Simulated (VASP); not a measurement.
# CuSi16 (a cell with a defect) in VASP: single point with PBEsol

Aim: the single point of CuSi16 (a cell with a defect) with PBEsol.

Program: VASP 6.6.1. These are calculated values, not measurements. Logs are shortened: lines on timing, memory, paths and dates and some standing lists are left out, and cuts for length are marked.

## Step 1: The cell of the first run

The cell holds a defect, 17 atoms: a = 7.679 Å, b = 7.679 Å, c = 7.679 Å, α = 60.00°, β = 60.00°, γ = 60.00°.

## Step 2: Single point, PBEsol

File INCAR:

```
PREC = Accurate ; ENCUT = 520
EDIFF = 1E-6 ; ISMEAR = 0
SIGMA = 0.05 ; LREAL = F
LASPH = T ; NELM = 120
ALGO = Normal ; ISIF = 2
LWAVE = F ; LCHARG = F
GGA = PS ; NBANDS = 52
NELECT = 74.0 ; GGA_COMPAT = F
```

File KPOINTS:

```
regular mesh
0
Gamma
  2 2 2
```

File POSCAR:

```
CuSi16
1.0
    0.0000000000      5.4300000000      5.4300000000
    5.4300000000      0.0000000000      5.4300000000
    5.4300000000      5.4300000000      0.0000000000
Si Cu
16 1
Direct
    0.0038547882     -0.0058686004     -0.0059625230
    0.1049756906      0.1301994475      0.1301152855
   -0.0084646409     -0.0034672192      0.5098651934
    0.1291247698      0.1215127993      0.6200895948
   -0.0084859116      0.5099665746     -0.0035507366
    0.1291226519      0.6201764273      0.1214246777
    0.0062232965      0.4949350829      0.4948420810
    0.1228077348      0.6224727440      0.6223959484
    0.4746798343      0.0200704420      0.0199050645
    0.6303638122      0.1264945672      0.1264074586
    0.5020994475     -0.0043173112      0.5083736648
    0.6153094843      0.1193728361      0.6493413444
    0.5020969613      0.5084805709     -0.0044041436
    0.6152865562      0.6494961326      0.1192609576
    0.4949390424      0.5051764273      0.5050462247
    0.6346593923      0.6213693370      0.6212901473
    0.7119859116      0.2766220074      0.2764625230
```

Potentials or basis: VASP PAW PBE potentials, release 64 (Si, Cu).

Run with:

```
cat potpaw_PBE.64/Si/POTCAR potpaw_PBE.64/Cu/POTCAR > POTCAR
mpirun -np 1 vasp_std > vasp.out
```

OUTCAR:

```text
PREC = Accurate
   ENCUT = 520
   EDIFF = 1E-6
   ISMEAR = 0
   LREAL = F
   LASPH = T
   NELM = 120
   ISIF = 2
   GGA = PS
   NELECT = 74.0

 ion  position               nearest neighbor table
   1  0.004  0.994  0.994-  10 2.34   4 2.34   6 2.34   2 2.35
   2  0.105  0.130  0.130-   9 2.32   1 2.35   3 2.38   5 2.38  17 2.47
   3  0.992  0.997  0.510-   4 2.34   8 2.35  12 2.36   2 2.38  17 2.80
   4  0.129  0.122  0.620-   3 2.34  11 2.34   7 2.34   1 2.34
   5  0.992  0.510  0.996-   6 2.34   8 2.35  14 2.36   2 2.38  17 2.80
   6  0.129  0.620  0.121-   5 2.34  13 2.34   7 2.34   1 2.34
   7  0.006  0.495  0.495-  16 2.33   8 2.33   6 2.34   4 2.34
   8  0.123  0.622  0.622-   7 2.33  15 2.33   5 2.35   3 2.35
   9  0.475  0.020  0.020-  10 2.32   2 2.32  12 2.33  14 2.33
  10  0.630  0.126  0.126-   9 2.32   1 2.34  11 2.40  13 2.40  17 2.41
  11  0.502  0.996  0.508-   4 2.34  16 2.35  12 2.37  10 2.40  17 2.68
  12  0.615  0.119  0.649-   9 2.33  17 2.35   3 2.36  11 2.37  15 2.42
  13  0.502  0.508  0.996-   6 2.34  16 2.35  14 2.37  10 2.40  17 2.68
  14  0.615  0.649  0.119-   9 2.33  17 2.35   5 2.36  13 2.37  15 2.42
  15  0.495  0.505  0.505-   8 2.33  16 2.34  14 2.42  12 2.42  17 2.48
  16  0.635  0.621  0.621-   7 2.33  15 2.34  13 2.35  11 2.35
  17  0.712  0.277  0.276-  14 2.35  12 2.35  10 2.41   2 2.47  15 2.48  13 2.68  11 2.68   5 2.80
                             3 2.80

  LATTYP: Found a face centered cubic cell.
 ALAT       =    10.8600000000

  Lattice vectors:

 A1 = (   0.0000000000,   5.4300000000,   5.4300000000)
 A2 = (   5.4300000000,   0.0000000000,   5.4300000000)
 A3 = (   5.4300000000,   5.4300000000,   0.0000000000)

Analysis of symmetry for initial positions (statically):
=====================================================================
 Subroutine PRICEL returns:
 Original cell was already a primitive cell.

 Routine SETGRP: Setting up the symmetry group for a
 face centered cubic supercell.

 Subroutine GETGRP returns: Found  1 space group operations
 (whereof  1 operations were pure point group operations)
 out of a pool of 48 trial point group operations.

The static configuration has the point symmetry C_1 .

Analysis of symmetry for dynamics (positions and initial velocities):
=====================================================================
 Subroutine PRICEL returns:
 Original cell was already a primitive cell.

 Routine SETGRP: Setting up the symmetry group for a
 face centered cubic supercell.

 Subroutine GETGRP returns: Found  1 space group operations
 (whereof  1 operations were pure point group operations)
 out of a pool of 48 trial point group operations.

The dynamic configuration has the point symmetry C_1 .

 Subroutine INISYM returns: Found  1 space group operations
 (whereof  1 operations are pure point group operations),
 and found     1 'primitive' translations

----------------------------------------------------------------------------------------

                                     Primitive cell

  volume of cell :     320.2060

  direct lattice vectors                    reciprocal lattice vectors
     0.000000000  5.430000000  5.430000000    -0.092081031  0.092081031  0.092081031
     5.430000000  0.000000000  5.430000000     0.092081031 -0.092081031  0.092081031
     5.430000000  5.430000000  0.000000000     0.092081031  0.092081031 -0.092081031

  length of vectors
     7.679179644  7.679179644  7.679179644     0.159489025  0.159489025  0.159489025

  position of ions in fractional coordinates (direct lattice)
     0.003854788  0.994131400  0.994037477
     0.104975691  0.130199447  0.130115285
     0.991535359  0.996532781  0.509865193
     0.129124770  0.121512799  0.620089595
     0.991514088  0.509966575  0.996449263
     0.129122652  0.620176427  0.121424678
[... 9 lines left out ...]
     0.634659392  0.621369337  0.621290147
     0.711985912  0.276622007  0.276462523

  ion indices of the primitive-cell ions
   primitive index   ion index
                 1           1
                 2           2
                 3           3
                 4           4
                 5           5
                 6           6
[... 9 lines left out ...]
                16          16
                17          17

----------------------------------------------------------------------------------------

 KPOINTS: regular mesh

Automatic generation of k-mesh.
 Grid dimensions read from file:
 generate k-points for:    2    2    2

 Generating k-lattice:

  Cartesian coordinates                     Fractional coordinates (reciprocal lattice)
    -0.046040516  0.046040516  0.046040516     0.500000000  0.000000000  0.000000000
     0.046040516 -0.046040516  0.046040516     0.000000000  0.500000000  0.000000000
     0.046040516  0.046040516 -0.046040516     0.000000000  0.000000000  0.500000000

  Length of vectors
     0.079744512  0.079744512  0.079744512

  Shift w.r.t. Gamma in fractional coordinates (k-lattice)
     0.000000000  0.000000000  0.000000000

 Subroutine IBZKPT returns following result:
 ===========================================

 Found      8 irreducible k-points:

 Following reciprocal coordinates:
            Coordinates               Weight
  0.000000  0.000000  0.000000      1.000000
  0.500000  0.000000  0.000000      1.000000
  0.000000  0.500000  0.000000      1.000000
  0.000000  0.000000  0.500000      1.000000
  0.500000  0.500000  0.500000      1.000000
  0.500000  0.500000  0.000000      1.000000
  0.000000  0.500000  0.500000      1.000000
  0.500000  0.000000  0.500000      1.000000
   k-points           NKPTS =      8   k-points in BZ     NKDIM =      8   number of bands    NBANDS=     52
   number of dos      NEDOS =    301   number of ions     NIONS =     17
   total plane-waves  NPLWV = 216000
   dimension x,y,z NGX =    60 NGY =   60 NGZ =   60
   dimension x,y,z NGXF=   120 NGYF=  120 NGZF=  120
   ions per type =              16   1
   NGX,Y,Z   is equivalent  to a cutoff of  12.99, 12.99, 12.99 a.u.
   NGXF,Y,Z  is equivalent  to a cutoff of  25.98, 25.98, 25.98 a.u.
 SYSTEM =  unknown system
   PREC   = accura    normal or accurate (medium, high low for compatibility)
   ISTART =      0    job   : 0-new  1-cont  2-samecut
   ICHARG =      2    charge: 1-file 2-atom 10-const
   ISPIN  =      1    spin polarized calculation?
   LNONCOLLINEAR =      F non collinear calculations
   LSORBIT =      F    spin-orbit coupling
   LASPH  =      T    aspherical Exc in radial PAW
   ENCUT  =  520.0 eV  38.22 Ry    6.18 a.u.  14.28 14.28 14.28*2*pi/ulx,y,z
   NELM   =    120;   NELMIN=  2; NELMDL= -5     # of ELM steps
   EDIFF  = 0.1E-05   stopping-criterion for ELM
   LREAL  =      F    real-space projection
   EDIFFG = 0.1E-04   stopping-criterion for IOM
   NSW    =      0    number of steps for IOM
   IBRION =     -1    ionic relax: 0-MD 1-quasi-New 2-CG
   NFREE  =      0    steps in history (QN), initial steepest desc. (CG)
   ISIF   =      2    stress and relaxation
   ISYM   =      2    0-nonsym 1-usesym 2-fastsym
   POTIM  = 0.5000    time-step for ionic-motion
   TEBEG  =    0.0;   TEEND  =   0.0 temperature during run
   PSTRESS=    0.0 pullay stress
   NELECT =      74.0000    total number of electrons
   NUPDOWN=      -1.0000    fix difference up-down
   EMIN   =  10.00;   EMAX   =-10.00  energy-range for DOS
   EFERMI =   0.00;   METHOD = LEGACY
   ISMEAR =     0;   SIGMA  =   0.05  broadening in eV -4-tet -1-fermi 0-gaus
   EFERMI_NEDOS =   21; number of points for ismear=-14 and -15
   IALGO  =     38    algorithm
   IMIX   =      4    mixing-type and parameters
     AMIX     =   0.40;   BMIX     =  1.00
     AMIX_MAG =   1.60;   BMIX_MAG =  1.00
  volume/ion in A,a.u.               =      18.84       127.11
  Fermi-wavevector in a.u.,A,eV,Ry     =   1.004636  1.898488 13.732283  1.009294
  Thomas-Fermi vector in A             =   2.137265
   LORBIT       =      0    0 simple, 1 ext, 2 COOP (PROOUT), +10 PAW based schemes
   GGA     = PS    functional components
   LHFCALC =     F    Hartree Fock is set to
   AEXX    =    0.0000 exact exchange contribution
   IVDW    =     0    specifies the selected vdW correction
   LEPSILON=     F    determine dielectric tensor
   LRPA    =     F    only Hartree local field effects (RPA)
 non-spin polarized calculation
 Gauss-broadening in eV      SIGMA  =   0.05
  energy-cutoff  :      520.00
  volume of cell :      320.21
 maximum number of plane-waves:      8646
 NGX is ok and might be reduce to    60

 number of electron      74.0000003 magnetization

 Free energy of the ion-electron system (eV)
  ---------------------------------------------------
  ext. energy  EPLUGINS =         0.00000000
  ---------------------------------------------------
  free energy    TOTEN  =      -100.05175787 eV

  energy without entropy =     -100.04929780  energy(sigma->0) =     -100.05052783

 E-fermi :   6.3292     XC(G=0):  -9.7540

 val. band max:        6.2778626239   @ k =   0.0000   0.0000   0.0000
 cond. band min:       6.3804867991   @ k =   0.0000   0.0000   0.0000
 fundamental gap:      0.1026241752
 Fermi energy:         6.3291747126

 k-point     1 :       0.0000    0.0000    0.0000
  band No.  band energies     occupation
      1      -5.9740      2.00000
      2      -3.5801      2.00000
      3      -3.5788      2.00000
      4      -3.5522      2.00000
      5      -3.5284      2.00000
      6      -2.1157      2.00000
[... 41 lines left out ...]
     48       8.4019      0.00000
     49       8.5555      0.00000

 k-point     2 :       0.5000    0.0000    0.0000
  band No.  band energies     occupation
      1      -5.3186      2.00000
      2      -4.9910      2.00000
      3      -3.3328      2.00000
      4      -3.3315      2.00000
      5      -3.2738      2.00000
      6      -3.0889      2.00000
[... 41 lines left out ...]
     48       9.7002      0.00000
     49       9.7868      0.00000

 k-point     3 :       0.0000    0.5000    0.0000
  band No.  band energies     occupation
      1      -5.2870      2.00000
      2      -5.0314      2.00000
      3      -3.3737      2.00000
      4      -3.3098      2.00000
      5      -3.2391      2.00000
      6      -3.0857      2.00000
[... 41 lines left out ...]
     48       9.6660      0.00000
     49       9.8027      0.00000

 k-point     4 :       0.0000    0.0000    0.5000
  band No.  band energies     occupation
      1      -5.2871      2.00000
      2      -5.0313      2.00000
      3      -3.3736      2.00000
      4      -3.3099      2.00000
      5      -3.2391      2.00000
      6      -3.0857      2.00000
[... 41 lines left out ...]
     48       9.6661      0.00000
     49       9.8030      0.00000

 k-point     5 :       0.5000    0.5000    0.5000
  band No.  band energies     occupation
      1      -5.3074      2.00000
      2      -5.0029      2.00000
      3      -3.3481      2.00000
      4      -3.3360      2.00000
      5      -3.2612      2.00000
      6      -3.0900      2.00000
[... 41 lines left out ...]
     48       9.7028      0.00000
     49       9.8313      0.00000

 k-point     6 :       0.5000    0.5000    0.0000
  band No.  band energies     occupation
      1      -5.0174      2.00000
      2      -4.7912      2.00000
      3      -3.9360      2.00000
      4      -3.8381      2.00000
      5      -3.8305      2.00000
      6      -3.7874      2.00000
[... 41 lines left out ...]
     48      10.3736      0.00000
     49      10.3960      0.00000

 k-point     7 :       0.0000    0.5000    0.5000
  band No.  band energies     occupation
      1      -5.0229      2.00000
      2      -4.7843      2.00000
      3      -3.9379      2.00000
      4      -3.8505      2.00000
      5      -3.8123      2.00000
      6      -3.7943      2.00000
[... 41 lines left out ...]
     48      10.3735      0.00000
     49      10.4035      0.00000

 k-point     8 :       0.5000    0.0000    0.5000
  band No.  band energies     occupation
      1      -5.0174      2.00000
      2      -4.7912      2.00000
      3      -3.9360      2.00000
      4      -3.8382      2.00000
      5      -3.8305      2.00000
      6      -3.7874      2.00000
[... 41 lines left out ...]
     48      10.3736      0.00000
     49      10.3960      0.00000
 [bands above 49 left out]

------------------------ aborting loop because EDIFF is reached ----------------------------------------

  FORCE on cell =-STRESS in cart. coord.  units (eV):
  Direction    XX          YY          ZZ          XY          YZ          ZX
  --------------------------------------------------------------------------------------
  -------------------------------------------------------------------------------------
  Total       -4.8866568     -5.9823027     -5.9830521      0.1053606      0.0145778      0.1031987
  in kB      -24.4507925    -29.9329475    -29.9366968      0.5271805      0.0729412      0.5163633
  external PRESSURE =     -28.1068123 kB  Pullay stress =       0.0000000 kB

 VOLUME and BASIS-vectors are now :
 -----------------------------------------------------------------------------
  energy-cutoff  :      520.00
  volume of cell :      320.21
      direct lattice vectors                 reciprocal lattice vectors
     0.000000000  5.430000000  5.430000000    -0.092081031  0.092081031  0.092081031
     5.430000000  0.000000000  5.430000000     0.092081031 -0.092081031  0.092081031
     5.430000000  5.430000000  0.000000000     0.092081031  0.092081031 -0.092081031

 POSITION                                       TOTAL-FORCE (eV/Angst)
 -----------------------------------------------------------------------------------
     10.79576      5.41856      5.41906         0.000463     -0.006365     -0.006147
      1.41351      1.27654      1.27700         0.020795      0.013800      0.013290
      8.17974      8.15261     10.79521        -0.002308     -0.003235     -0.002383
      4.02690      4.06823      1.36096        -0.003974      0.002875      0.016590
      8.17984     10.79464      8.15304        -0.002248     -0.002658     -0.003045
      4.02689      1.36047      4.06869        -0.004012      0.016809      0.002649
[... 9 lines left out ...]
      6.74764      6.81981      6.82024        -0.005738     -0.001108     -0.001433
      3.00325      5.36727      5.36814        -0.014799     -0.028000     -0.027581
 -----------------------------------------------------------------------------------
    total drift:                               -0.000057     -0.000100     -0.000130

  FREE ENERGIE OF THE ION-ELECTRON SYSTEM (eV)
  ---------------------------------------------------
  free  energy   TOTEN  =      -100.0517578723 eV

  energy  without entropy=     -100.0492977975  energy(sigma->0) =     -100.05052783
```

Run time: 7 min. Hardware: 1 thread of Intel Xeon 8481C, shared host; peak memory 0.53 GiB.

Results:

```
Free energy   : -100.0518 eV
Largest force : 0.042 eV/Å
```

Forces in eV/Å, atoms in the order of the input:
```
Si   0.000 -0.006 -0.006
Si   0.021  0.014  0.013
Si  -0.002 -0.003 -0.002
Si  -0.004  0.003  0.017
Si  -0.002 -0.003 -0.003
Si  -0.004  0.017  0.003
Si   0.014 -0.003 -0.003
Si  -0.006  0.010  0.010
Si  -0.016 -0.003 -0.002
Si   0.012 -0.020 -0.021
Si  -0.015  0.009  0.003
Si   0.005  0.006 -0.006
Si  -0.015  0.003  0.009
Si   0.006 -0.006  0.006
Si   0.026  0.012  0.013
Si  -0.006 -0.001 -0.001
Cu  -0.015 -0.028 -0.028
```

Caveat: the k points lie up to 0.50 Å⁻¹ apart; the cell carries a net charge on a neutralising background, which shifts energy and pressure; the cell is charged against a uniform background, so pressure and absolute levels hang on convention; the PAW data sets were made with another functional, which shifts forces and pressure a little.
